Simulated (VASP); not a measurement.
# W in VASP: relaxation of the atoms with PBEsol

Aim: the relaxation of the atoms of W with PBEsol.

All numbers are computed with VASP 6.6.1; they aren't measurements. Logs are shortened: lines on timing, memory, paths and dates and some standing lists are left out, and cuts for length are marked.

**1. The cell of the first run**

The cell holds a slab with vacuum, 6 atoms: a = 4.461 Å, b = 4.461 Å, c = 18.553 Å, α = 90.00°, β = 90.00°, γ = 120.00°.

**2. Relaxation of the atoms, PBEsol**

Contents of INCAR:

```
ALGO = Fast
DIPOL = 0.5 0.5 0.500
EDIFF = 1E-6
EDIFFG = -0.03
ENCUT = 520
GGA = PS
IBRION = 2
IDIPOL = 3
ISIF = 2
ISMEAR = 0
LASPH = T
LCHARG = F
LDIPOL = T
LREAL = F
LWAVE = F
NELM = 100
NSW = 70
PREC = Accurate
SIGMA = 0.1
```

Contents of KPOINTS:

```
k-points
0
Gamma
  9 9 1
```

Contents of POSCAR:

```
W
1.0
    4.4611858937      0.0000000000      0.0000000000
   -2.2305929468      3.8635003149      0.0000000000
    0.0000000000      0.0000000000     18.5531787863
W
6
Selective dynamics
Direct
    0.6666666667      0.3333333333      0.3772938363  F F F
    0.3333333333      0.6666666667      0.4263763018  F F F
    0.0000000000      0.0000000000      0.4754587673  F F F
    0.6666666667      0.3333333333      0.5245412327  T T T
    0.3333333333      0.6666666667      0.5736236982  T T T
    0.0000000000      0.0000000000      0.6227061637  T T T
```

Potentials or basis: VASP PAW PBE potentials, release 64 (W_sv).

Started as:

```
$ cat potpaw_PBE.64/W_sv/POTCAR > POTCAR
$ mpirun -np 1 vasp_std > vasp.out
```

OUTCAR:

```text
EDIFF = 1E-6
   EDIFFG = -0.03
   ENCUT = 520
   GGA = PS
   IBRION = 2
   ISIF = 2
   ISMEAR = 0
   LASPH = T
   LREAL = F
   NELM = 100
   NSW = 70
   PREC = Accurate

 ion  position               nearest neighbor table
   1  0.667  0.333  0.377-   4 2.73   2 2.73   2 2.73   2 2.73   3 3.15   3 3.15   3 3.15
   2  0.333  0.667  0.426-   5 2.73   1 2.73   3 2.73   1 2.73   3 2.73   3 2.73   1 2.73   4 3.15
                             4 3.15   4 3.15
   3  0.000  0.000  0.475-   4 2.73   6 2.73   4 2.73   4 2.73   2 2.73   2 2.73   2 2.73   5 3.15
                             5 3.15   5 3.15   1 3.15   1 3.15   1 3.15
   4  0.667  0.333  0.525-   3 2.73   1 2.73   3 2.73   3 2.73   5 2.73   5 2.73   5 2.73   2 3.15
                             2 3.15   2 3.15   6 3.15   6 3.15   6 3.15
   5  0.333  0.667  0.574-   2 2.73   4 2.73   6 2.73   4 2.73   6 2.73   6 2.73   4 2.73   3 3.15
                             3 3.15   3 3.15
   6  0.000  0.000  0.623-   3 2.73   5 2.73   5 2.73   5 2.73   4 3.15   4 3.15   4 3.15

  LATTYP: Found a hexagonal cell.
 ALAT       =     4.4611858937
 C/A-ratio  =     4.1587997515

  Lattice vectors:

 A1 = (   4.4611858937,   0.0000000000,   0.0000000000)
 A2 = (  -2.2305929468,   3.8635003149,   0.0000000000)
 A3 = (   0.0000000000,   0.0000000000,  18.5531787863)

Analysis of symmetry for initial positions (statically):
=====================================================================
 Subroutine PRICEL returns:
 Original cell was already a primitive cell.

 Routine SETGRP: Setting up the symmetry group for a
 hexagonal supercell.

 Subroutine GETGRP returns: Found 12 space group operations
 (whereof  6 operations were pure point group operations)
 out of a pool of 24 trial point group operations.

The static configuration has the point symmetry C_3v.
 The point group associated with its full space group is D_3d.

Analysis of symmetry for dynamics (positions and initial velocities):
=====================================================================
 Subroutine PRICEL returns:
 Original cell was already a primitive cell.

 Routine SETGRP: Setting up the symmetry group for a
 hexagonal supercell.

 Subroutine GETGRP returns: Found 12 space group operations
 (whereof  6 operations were pure point group operations)
 out of a pool of 24 trial point group operations.

The dynamic configuration has the point symmetry C_3v.
 The point group associated with its full space group is D_3d.

Analysis of constrained symmetry for selective dynamics:
=====================================================================
 Subroutine PRICEL returns:
 Original cell was already a primitive cell.

 Routine SETGRP: Setting up the symmetry group for a
 hexagonal supercell.

 Subroutine GETGRP returns: Found  6 space group operations
 (whereof  6 operations were pure point group operations)
 out of a pool of 24 trial point group operations.

The constrained configuration has the point symmetry C_3v.

 Subroutine INISYM returns: Found  6 space group operations
 (whereof  6 operations are pure point group operations),
 and found     1 'primitive' translations

----------------------------------------------------------------------------------------

                                     Primitive cell

  volume of cell :     319.7788

  direct lattice vectors                    reciprocal lattice vectors
     4.461185894  0.000000000  0.000000000     0.224155645  0.129416322  0.000000000
    -2.230592947  3.863500315  0.000000000     0.000000000  0.258832644  0.000000000
     0.000000000  0.000000000 18.553178786     0.000000000  0.000000000  0.053899119

  length of vectors
     4.461185894  4.461185894 18.553178786     0.258832644  0.258832644  0.053899119

  position of ions in fractional coordinates (direct lattice)
     0.666666667  0.333333333  0.377293836
     0.333333333  0.666666667  0.426376302
     0.000000000  0.000000000  0.475458767
     0.666666667  0.333333333  0.524541233
     0.333333333  0.666666667  0.573623698
     0.000000000  0.000000000  0.622706164
[... 44 lines left out ...]
  0.222222  0.111111  0.000000     12.000000
  0.333333  0.111111  0.000000     12.000000
  0.444444  0.111111  0.000000      6.000000
  0.222222  0.222222  0.000000      6.000000
  0.333333  0.222222  0.000000     12.000000
  0.333333  0.333333  0.000000      2.000000
   k-points           NKPTS =     12   k-points in BZ     NKDIM =     12   number of bands    NBANDS=     50
   number of dos      NEDOS =    301   number of ions     NIONS =      6
   total plane-waves  NPLWV = 181440
   dimension x,y,z NGX =    36 NGY =   36 NGZ =  140
   dimension x,y,z NGXF=    72 NGYF=   72 NGZF=  280
   ions per type =               6
   NGX,Y,Z   is equivalent  to a cutoff of  13.42, 13.42, 12.54 a.u.
   NGXF,Y,Z  is equivalent  to a cutoff of  26.83, 26.83, 25.09 a.u.
 SYSTEM =  unknown system
   PREC   = accura    normal or accurate (medium, high low for compatibility)
   ISTART =      0    job   : 0-new  1-cont  2-samecut
   ICHARG =      2    charge: 1-file 2-atom 10-const
   ISPIN  =      1    spin polarized calculation?
   LNONCOLLINEAR =      F non collinear calculations
   LSORBIT =      F    spin-orbit coupling
   LASPH  =      T    aspherical Exc in radial PAW
   ENCUT  =  520.0 eV  38.22 Ry    6.18 a.u.   8.29  8.29 34.50*2*pi/ulx,y,z
   NELM   =    100;   NELMIN=  2; NELMDL= -5     # of ELM steps
   EDIFF  = 0.1E-05   stopping-criterion for ELM
   LREAL  =      F    real-space projection
   EDIFFG = -.3E-01   stopping-criterion for IOM
   NSW    =     70    number of steps for IOM
   IBRION =      2    ionic relax: 0-MD 1-quasi-New 2-CG
   NFREE  =      1    steps in history (QN), initial steepest desc. (CG)
   ISIF   =      2    stress and relaxation
   ISYM   =      2    0-nonsym 1-usesym 2-fastsym
   POTIM  = 0.5000    time-step for ionic-motion
   TEBEG  =    0.0;   TEEND  =   0.0 temperature during run
   PSTRESS=    0.0 pullay stress
   NELECT =      84.0000    total number of electrons
   NUPDOWN=      -1.0000    fix difference up-down
   EMIN   =  10.00;   EMAX   =-10.00  energy-range for DOS
   EFERMI =   0.00;   METHOD = LEGACY
   ISMEAR =     0;   SIGMA  =   0.10  broadening in eV -4-tet -1-fermi 0-gaus
   EFERMI_NEDOS =   21; number of points for ismear=-14 and -15
   IALGO  =     68    algorithm
   IMIX   =      4    mixing-type and parameters
     AMIX     =   0.40;   BMIX     =  1.00
     AMIX_MAG =   1.60;   BMIX_MAG =  1.00
  volume/ion in A,a.u.               =      53.30       359.66
  Fermi-wavevector in a.u.,A,eV,Ry     =   1.048459  1.981300 14.956422  1.099266
  Thomas-Fermi vector in A             =   2.183381
   LORBIT       =      0    0 simple, 1 ext, 2 COOP (PROOUT), +10 PAW based schemes
   GGA     = PS    functional components
   LHFCALC =     F    Hartree Fock is set to
   AEXX    =    0.0000 exact exchange contribution
   IVDW    =     0    specifies the selected vdW correction
   LEPSILON=     F    determine dielectric tensor
   LRPA    =     F    only Hartree local field effects (RPA)
 conjugate gradient relaxation of ions
 non-spin polarized calculation
 RMM-DIIS sequential band-by-band and
 Gauss-broadening in eV      SIGMA  =   0.10
  energy-cutoff  :      520.00
  volume of cell :      319.78
 maximum number of plane-waves:      8663
 NGX is ok and might be reduce to    36

--------------------------------------- Ionic step        1  -------------------------------------------

 number of electron      84.0000006 magnetization

 dipolmoment           0.000000      0.000000     -0.000001 electrons x Angstroem

 Free energy of the ion-electron system (eV)
  ---------------------------------------------------
  ext. energy  EPLUGINS =         0.00000000
  ---------------------------------------------------
  free energy    TOTEN  =       -73.37463921 eV

  energy without entropy =      -73.32948435  energy(sigma->0) =      -73.35206178

------------------------ aborting loop because EDIFF is reached ----------------------------------------

  FORCE on cell =-STRESS in cart. coord.  units (eV):
  Direction    XX          YY          ZZ          XY          YZ          ZX
  --------------------------------------------------------------------------------------
  -------------------------------------------------------------------------------------
  Total      -13.7853638    -13.7853638    -12.8226663     -0.0000000      0.0000000      0.0000000
  in kB      -69.0683709    -69.0683709    -64.2449981     -0.0000000      0.0000000      0.0000000
  external PRESSURE =     -67.4605800 kB  Pullay stress =       0.0000000 kB
[... 101 lines left out ...]
  FREE ENERGIE OF THE ION-ELECTRON SYSTEM (eV)
  ---------------------------------------------------
  free  energy   TOTEN  =       -73.7965493701 eV

  energy  without entropy=      -73.7621993247  energy(sigma->0) =      -73.77937435

 vacuum level on the upper side and lower side of the slab       (xc-potential included)        -0.062        -0.373

[... ionic steps 4 to 10 ...]

--------------------------------------- Ionic step       11  -------------------------------------------

 number of electron      84.0000005 magnetization

------------------------ aborting loop because EDIFF is reached ----------------------------------------
[... 75 lines left out ...]
--------------------------------------- Ionic step       13  -------------------------------------------

 number of electron      84.0000005 magnetization

 dipolmoment           0.000000      0.000000      0.027922 electrons x Angstroem

 Free energy of the ion-electron system (eV)
  ---------------------------------------------------
  ext. energy  EPLUGINS =         0.00000000
  ---------------------------------------------------
  free energy    TOTEN  =       -73.85572130 eV

  energy without entropy =      -73.81625653  energy(sigma->0) =      -73.83598892

 E-fermi :   0.4384     XC(G=0):  -5.2977

 val. band max:        0.4170757338   @ k =   0.2222   0.2222   0.0000
 cond. band min:       0.4434863908   @ k =   0.3333  -0.0000   0.0000
 fundamental gap:      0.0264106570
 Fermi energy:         0.4383958728

 k-point     1 :       0.0000    0.0000    0.0000
  band No.  band energies     occupation
      1     -73.5470      2.00000
      2     -73.4898      2.00000
      3     -73.4172      2.00000
      4     -73.2958      2.00000
      5     -73.2484      2.00000
      6     -73.1304      2.00000
[... 625 lines left out ...]
     49       1.9656      0.00000
     50       2.0553      0.00000

------------------------ aborting loop because EDIFF is reached ----------------------------------------

 vacuum level on the upper side and lower side of the slab       (xc-potential included)         0.132        -0.154

  FORCE on cell =-STRESS in cart. coord.  units (eV):
  Direction    XX          YY          ZZ          XY          YZ          ZX
  --------------------------------------------------------------------------------------
  -------------------------------------------------------------------------------------
  Total       -6.5845065     -6.5845065     -4.3864369     -0.0000000      0.0000000      0.0000000
  in kB      -32.9901441    -32.9901441    -21.9772257     -0.0000000      0.0000000      0.0000000
  external PRESSURE =     -29.3191713 kB  Pullay stress =       0.0000000 kB
[... 21 lines left out ...]
  FREE ENERGIE OF THE ION-ELECTRON SYSTEM (eV)
  ---------------------------------------------------
  free  energy   TOTEN  =       -73.8557212994 eV

  energy  without entropy=      -73.8162565339  energy(sigma->0) =      -73.83598892

 reached required accuracy - stopping structural energy minimisation

 vacuum level on the upper side and lower side of the slab         4.736         4.442
```

It took 61 min on 1 thread of Oxide Virtual Turin-like, shared host; peak memory 0.48 GiB.

Results:

| Quantity | Value |
| --- | --- |
| Free energy | -73.8557 eV |
| Energy gained by relaxing | 80.2 meV/atom |
| Ionic steps | 13 |
| Band gap on the k mesh | zero (bands 42 and 43 overlap by 0.22 eV) |

Step by step:
```
step  energy change (eV)  largest force on free atoms (eV/Å)  pressure (GPa)
   1              0.0000                              2.5629           -6.75
   2             -0.2790                              1.6204           -5.55
   3             -0.4219                              1.2618           -3.32
   4             -0.4274                              1.1784           -3.83
   5             -0.4281                              1.1995           -3.71
   6             -0.4768                              0.1780           -2.99
   7             -0.4770                              0.1865           -2.93
   8             -0.4795                              0.1182           -3.06
   9             -0.4797                              0.1006           -3.09
  10             -0.4806                              0.0506           -3.03
  11             -0.4809                              0.0528           -2.99
  12             -0.4809                              0.0614           -2.98
  13             -0.4811                              0.0107           -2.93
```

Final structure:
```cif
data_structure
_symmetry_space_group_name_H-M 'P 1'
_symmetry_Int_Tables_number 1
_cell_length_a 4.4612
_cell_length_b 4.4612
_cell_length_c 18.5532
_cell_angle_alpha 90.000
_cell_angle_beta 90.000
_cell_angle_gamma 120.000
_cell_volume 319.78
loop_
_atom_site_label
_atom_site_type_symbol
_atom_site_fract_x
_atom_site_fract_y
_atom_site_fract_z
_atom_site_occupancy
W1 W 0.66667 0.33333 0.37729 1
W2 W 0.33333 0.66667 0.42638 1
W3 W 0.00000 0.00000 0.47546 1
W4 W 0.66667 0.33333 0.52405 1
W5 W 0.33333 0.66667 0.56617 1
W6 W 0.00000 0.00000 0.60718 1
```

Levels at points of the mesh, in eV from the Fermi level:
```csv
k point,band 39,band 40,band 41,band 42,band 43,band 44,band 45,band 46
"(0.00, 0.00, 0.00)",-1.28,-1.04,-1.04,-0.87,-0.18,1.59,1.59,1.73
```

Caveat: the PAW data sets were made with another functional, which shifts forces and pressure a little; spin-orbit coupling is left out, which moves the levels of the heavy elements.

The gap in the log of VASP goes by the Fermi energy; the results here count the filled bands.